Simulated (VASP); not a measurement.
# Ba2H3I (P-3m1) in VASP: further runs, part 2 of 2

VASP 6.6.1. The steps go on from the part before.

### 5 Relaxation of cell and atoms, LDA, target pressure 4 GPa, at which the enthalpy is minimised

This run uses another cell than the first one, of 24.12 Å³/atom.

Contents of INCAR:

```
SYSTEM = Ba2H3I
PREC = Accurate ; ENCUT = 600
EDIFF = 1E-7 ; ISMEAR = 0
SIGMA = 0.01 ; LREAL = .FALSE.
LASPH = .TRUE. ; NELM = 60
ALGO = Normal ; ISIF = 3
LWAVE = .FALSE. ; LCHARG = .FALSE.
IBRION = 2 ; NSW = 80
EDIFFG = -0.001 ; PSTRESS = 40.0
```

Contents of KPOINTS:

```
Automatic mesh
0
G
  5 5 3
  0 0 0
```

Contents of POSCAR:

```
Ba2H3I
1.0
    4.5364030000      0.0000000000      0.0000000000
   -2.2682020000      3.9286400000      0.0000000000
    0.0000000000      0.0000000000      8.1195540000
Ba H I
2 3 1
Direct
    0.6666666667      0.3333333333      0.6847190000
    0.3333333333      0.6666666667      0.3152810000
    0.6666666667      0.3333333333      0.3561010000
    0.3333333333      0.6666666667      0.6438990000
    0.0000000000      0.0000000000      0.5000000000
    0.0000000000      0.0000000000      0.0000000000
```

On the command line:

```bash
> cat potpaw_LDA.64/Ba_sv/POTCAR potpaw_LDA.64/H/POTCAR potpaw_LDA.64/I/POTCAR > POTCAR
> mpirun -np 1 vasp_std > vasp.out
```

It took 5.4 min on 1 thread of Intel Xeon 8481C, shared host; peak memory 0.27 GiB.

It converged, with:

| Quantity | Value |
| --- | --- |
| Free energy | -22.3711 eV |
| Relaxed volume | 20.02 Å³/atom |
| Relaxed cell | a = 4.290 Å, b = 4.290 Å, c = 7.535 Å, α = 90.00°, β = 90.00°, γ = 120.00° |
| Space group after relaxing (to 0.1 Å) | P-3m1 (No. 164) |
| Energy change on relaxing (the run minimises the enthalpy) | +3.4 meV/atom |
| Ionic steps | 24 |
| Pressure after relaxing | 4.0 GPa |
| Band gap on the k mesh | 1.92 eV (least direct gap 2.31 eV) |

The path:
| step | energy change (eV) | largest force (eV/Å) | pressure (GPa) | volume (Å³) |
| --- | --- | --- | --- | --- |
| 1 | 0.0000 | 0.0586 | -2.68 | 144.71 |
| 2 | -0.0587 | 0.2203 | 2.41 | 124.66 |
| 3 | 0.0134 | 0.2569 | 3.87 | 120.96 |
| 4 | 0.0245 | 0.2612 | 4.06 | 120.52 |
| 5 | 0.0226 | 0.1215 | 4.09 | 120.35 |
| 6 | 0.0248 | 0.0685 | 4.12 | 120.17 |
| 7 | 0.0158 | 0.0644 | 3.97 | 120.48 |
| 8 | 0.0002 | 0.0565 | 3.70 | 121.07 |
| 9 | 0.0037 | 0.0548 | 3.76 | 120.90 |
| 10 | 0.0154 | 0.0500 | 3.98 | 120.37 |
| 11 | 0.0208 | 0.0480 | 4.05 | 120.14 |
| 12 | 0.0205 | 0.0350 | 4.03 | 120.13 |
| 13 | 0.0206 | 0.0092 | 4.01 | 120.11 |
| 14 | 0.0207 | 0.0124 | 4.01 | 120.11 |
| 15 | 0.0201 | 0.0033 | 4.00 | 120.13 |
| 16 | 0.0199 | 0.0005 | 3.99 | 120.14 |
| 17 | 0.0206 | 0.0015 | 4.00 | 120.11 |
| 18 | 0.0208 | 0.0016 | 4.01 | 120.10 |
| 19 | 0.0207 | 0.0015 | 4.01 | 120.10 |
| 20 | 0.0207 | 0.0014 | 4.01 | 120.11 |
| 21 | 0.0200 | 0.0007 | 3.99 | 120.13 |
| 22 | 0.0202 | 0.0008 | 3.99 | 120.12 |
| 23 | 0.0203 | 0.0010 | 4.00 | 120.12 |
| 24 | 0.0202 | 0.0008 | 4.00 | 120.12 |

Final structure:
```
Ba H I
1.0
     4.29047    0.00000    0.00000
    -2.14524    3.71566    0.00000
     0.00000    0.00000    7.53508
Ba H I
2 3 1
Cartesian
  2.1452 1.2386 5.1852
  0.0000 2.4771 2.3499
  2.1452 1.2386 2.6174
  0.0000 2.4771 4.9177
  0.0000 0.0000 3.7675
  0.0000 0.0000 7.5351
```

Levels at points of the mesh, in eV from the valence-band top:
```csv
k point,band 13,band 14,band 15,band 16,band 17,band 18
"(0.00, 0.00, 0.00)",-2.55,-2.31,-0.04,2.36,2.50,2.50
```

Caveat: the cell is relaxed towards a set pressure, so the run minimises the enthalpy, not the energy; the volume moved by over 15 % at a fixed basis, so the end points are rough; spin-orbit coupling is left out, which moves the levels of the heavy elements.

### 6 Relaxation of cell and atoms, LDA

This run uses another cell than the first one, of 24.12 Å³/atom.

Contents of INCAR:

```
PREC = Accurate
ENCUT = 600
EDIFF = 1E-7
ISMEAR = 0
SIGMA = 0.01
LREAL = F
LASPH = T
NELM = 80
ALGO = Normal
ISIF = 3
LWAVE = F
LCHARG = F
GGA = CA
IBRION = 2
NSW = 80
EDIFFG = -0.001
```

Contents of KPOINTS:

```
regular mesh
0
Gamma
  5 5 3
```

POSCAR is that of step 5.

Potentials or basis: VASP PAW LDA potentials, release 64 (Ba_sv, H, I).

On the command line:

```bash
> cat potpaw_LDA.64/Ba_sv/POTCAR potpaw_LDA.64/H/POTCAR potpaw_LDA.64/I/POTCAR > POTCAR
> mpirun -np 1 vasp_std > vasp.out
```

OUTCAR:

```text
PREC = Accurate
   ENCUT = 600
   EDIFF = 1E-7
   ISMEAR = 0
   LREAL = F
   LASPH = T
   NELM = 80
   ISIF = 3
   GGA = CA
   IBRION = 2
   NSW = 80
   EDIFFG = -0.001

 ion  position               nearest neighbor table
   1  0.667  0.333  0.685-   4 2.64   4 2.64   4 2.64   3 2.67   6 3.66   6 3.66   6 3.66   2 3.98
                             2 3.98   2 3.98
   2  0.333  0.667  0.315-   3 2.64   3 2.64   3 2.64   4 2.67   6 3.66   6 3.66   6 3.66   1 3.98
                             1 3.98   1 3.98
   3  0.667  0.333  0.356-   2 2.64   2 2.64   2 2.64   1 2.67
   4  0.333  0.667  0.644-   1 2.64   1 2.64   1 2.64   2 2.67
   5  0.000  0.000  0.500-
   6  0.000  0.000  0.000-   1 3.66   2 3.66   1 3.66   2 3.66   1 3.66   2 3.66

  LATTYP: Found a hexagonal cell.
 ALAT       =     4.5364030000
 C/A-ratio  =     1.7898661120

  Lattice vectors:

 A1 = (   4.5364030000,   0.0000000000,   0.0000000000)
 A2 = (  -2.2682020000,   3.9286400000,   0.0000000000)
 A3 = (   0.0000000000,   0.0000000000,   8.1195540000)

Analysis of symmetry for initial positions (statically):
=====================================================================
 Subroutine PRICEL returns:
 Original cell was already a primitive cell.

 Routine SETGRP: Setting up the symmetry group for a
 hexagonal supercell.

[... 165 lines left out ...]

  FORCE on cell =-STRESS in cart. coord.  units (eV):
  Direction    XX          YY          ZZ          XY          YZ          ZX
  --------------------------------------------------------------------------------------
  -------------------------------------------------------------------------------------
  Total       -2.3867066     -2.3867063     -2.4798575      0.0000003      0.0000000      0.0000000
  in kB      -26.4255226    -26.4255193    -27.4568856      0.0000034      0.0000000      0.0000000
  external PRESSURE =     -26.7693092 kB  Pullay stress =       0.0000000 kB
[... 101 lines left out ...]
  FREE ENERGIE OF THE ION-ELECTRON SYSTEM (eV)
  ---------------------------------------------------
  free  energy   TOTEN  =       -22.5040978535 eV

  energy  without entropy=      -22.5040978535  energy(sigma->0) =      -22.50409785

[... ionic steps 4 to 15 ...]

--------------------------------------- Ionic step       16  -------------------------------------------

 number of electron      29.9999998 magnetization

------------------------ aborting loop because EDIFF is reached ----------------------------------------
[... 75 lines left out ...]
--------------------------------------- Ionic step       18  -------------------------------------------

 number of electron      29.9999998 magnetization

 Free energy of the ion-electron system (eV)
  ---------------------------------------------------
  ext. energy  EPLUGINS =         0.00000000
  ---------------------------------------------------
  free energy    TOTEN  =       -22.50704145 eV

  energy without entropy =      -22.50704145  energy(sigma->0) =      -22.50704145

 E-fermi :   2.7239     XC(G=0):  -9.0739

 val. band max:        2.6779019706   @ k =   0.0000   0.0000   0.3333
 cond. band min:       4.6130955605   @ k =   0.0000   0.4000   0.3333
 fundamental gap:      1.9351935899
 Fermi energy:         2.7239330978

 k-point     1 :       0.0000    0.0000    0.0000
  band No.  band energies     occupation
      1     -24.5776      2.00000
      2     -24.4572      2.00000
      3     -11.3009      2.00000
      4      -9.7118      2.00000
      5      -9.6361      2.00000
      6      -9.6361      2.00000
[... 286 lines left out ...]
  FREE ENERGIE OF THE ION-ELECTRON SYSTEM (eV)
  ---------------------------------------------------
  free  energy   TOTEN  =       -22.5070414480 eV

  energy  without entropy=      -22.5070414480  energy(sigma->0) =      -22.50704145

 reached required accuracy - stopping structural energy minimisation
```

OSZICAR:

```text
N       E                     dE             d eps       ncg     rms          rms(c)
DAV:   1     0.193926221455E+03    0.19393E+03   -0.13299E+04   456   0.147E+03
DAV:   2    -0.105790479533E+02   -0.20451E+03   -0.19900E+03   679   0.244E+02
DAV:   3    -0.237832314889E+02   -0.13204E+02   -0.13145E+02   543   0.699E+01
[... 132 lines left out ...]
DAV:   3    -0.225070413737E+02    0.12566E-06   -0.48274E-07   486   0.414E-03    0.643E-04
DAV:   4    -0.225070413766E+02   -0.28895E-08   -0.21382E-08   246   0.869E-04
  17 F= -.22507041E+02 E0= -.22507041E+02  d E =-.296932E-05
       N       E                     dE             d eps       ncg     rms          rms(c)
DAV:   1    -0.225070414978E+02   -0.12409E-06   -0.67478E-06   465   0.172E-02    0.137E-03
DAV:   2    -0.225070414480E+02    0.49758E-07   -0.21521E-07   324   0.307E-03
  18 F= -.22507041E+02 E0= -.22507041E+02  d E =-.304076E-05
```

It took 4.7 min on 1 thread of Intel Xeon 8481C, shared host; peak memory 0.27 GiB.

Results:

| Quantity | Value |
| --- | --- |
| Free energy | -22.5070 eV |
| Relaxed volume | 21.99 Å³/atom |
| Relaxed cell | a = 4.410 Å, b = 4.410 Å, c = 7.834 Å, α = 90.00°, β = 90.00°, γ = 120.00° |
| Space group after relaxing (to 0.1 Å) | P-3m1 (No. 164) |
| Energy gained by relaxing | 19.3 meV/atom |
| Ionic steps | 18 |
| Pressure after relaxing | 0.0 GPa |
| Band gap on the k mesh | 1.94 eV (least direct gap 2.30 eV) |

Step by step:
| step | energy change (eV) | largest force (eV/Å) | pressure (GPa) | volume (Å³) |
| --- | --- | --- | --- | --- |
| 1 | 0.0000 | 0.0586 | -2.68 | 144.71 |
| 2 | -0.0988 | 0.0965 | -1.05 | 136.43 |
| 3 | -0.1128 | 0.1366 | -0.07 | 132.50 |
| 4 | -0.1129 | 0.1392 | 0.00 | 132.24 |
| 5 | -0.1145 | 0.0774 | 0.01 | 132.13 |
| 6 | -0.1153 | 0.0147 | 0.02 | 131.99 |
| 7 | -0.1155 | 0.0156 | 0.00 | 132.04 |
| 8 | -0.1156 | 0.0173 | -0.03 | 132.15 |
| 9 | -0.1156 | 0.0150 | 0.00 | 132.02 |
| 10 | -0.1157 | 0.0123 | 0.04 | 131.85 |
| 11 | -0.1157 | 0.0063 | 0.01 | 131.92 |
| 12 | -0.1158 | 0.0027 | -0.01 | 131.97 |
| 13 | -0.1158 | 0.0029 | -0.01 | 131.98 |
| 14 | -0.1158 | 0.0030 | -0.01 | 131.98 |
| 15 | -0.1158 | 0.0031 | -0.01 | 131.98 |
| 16 | -0.1158 | 0.0006 | 0.00 | 131.95 |
| 17 | -0.1158 | 0.0009 | 0.00 | 131.94 |
| 18 | -0.1158 | 0.0009 | 0.00 | 131.94 |

Final structure:
```
Ba H I
1.0
     4.40989    0.00000    0.00000
    -2.20495    3.81908    0.00000
     0.00000    0.00000    7.83433
Ba H I
2 3 1
Direct
  0.66667 0.33333 0.68715
  0.33333 0.66667 0.31285
  0.66667 0.33333 0.35453
  0.33333 0.66667 0.64547
  0.00000 0.00000 0.50000
  0.00000 0.00000 0.00000
```

Levels at points of the mesh, in eV from the valence-band top:
| k point | band 11 | band 12 | band 13 | band 14 | band 15 | band 16 | band 17 | band 18 | band 19 |
| --- | --- | --- | --- | --- | --- | --- | --- | --- | --- |
| (0.00, 0.00, 0.00) | -3.75 | -2.55 | -2.55 | -2.33 | -0.04 | 2.32 | 2.45 | 2.45 | 2.60 |

Caveat: spin-orbit coupling is left out, which moves the levels of the heavy elements.

### 7 The runs side by side

| task | cell | cutoff (eV) | gap on the mesh (eV) | pressure (GPa) | largest force (eV/Å) |
| --- | --- | --- | --- | --- | --- |
| single point | a = 4.267, b = 4.267, c = 7.485 Å, angles 90.0, 90.0, 120.0°, 6 atoms, atomic positions A | 520 | 1.96 | 4.9 | 0.07 |
| single point | a = 4.319, b = 4.319, c = 7.625 Å, angles 90.0, 90.0, 120.0°, 6 atoms, atomic positions B | 520 | 1.94 | 2.8 | 0.07 |
| single point | a = 4.224, b = 4.224, c = 7.358 Å, angles 90.0, 90.0, 120.0°, 6 atoms, atomic positions C | 520 | 2.00 | 7.0 | 0.08 |
| relaxation of cell and atoms | relaxed to 4 GPa from a = 4.536, b = 4.536, c = 8.120 Å, angles 90.0, 90.0, 120.0°, 6 atoms, atomic positions D | 600 | 1.92 | 4.0 | - |
| relaxation of cell and atoms | relaxed from a = 4.536, b = 4.536, c = 8.120 Å, angles 90.0, 90.0, 120.0°, 6 atoms, atomic positions D | 600 | 1.94 | 0.0 | - |

Alike in all rows: level LDA; potentials or basis VASP PAW LDA potentials, release 64 (Ba_sv, H, I); no spin polarisation; k mesh 5 × 5 × 3; smearing gaussian 0.01 eV.

Caveats: spin-orbit coupling is left out, which moves the levels of the heavy elements; the cell stands under pressure (at least some runs); the cell is relaxed towards a set pressure, so the run minimises the enthalpy, not the energy (at least some runs); the volume moved by over 15 % at a fixed basis, so the end points are rough (at least some runs).

Absolute energies hang on the potentials; compare differences alone.
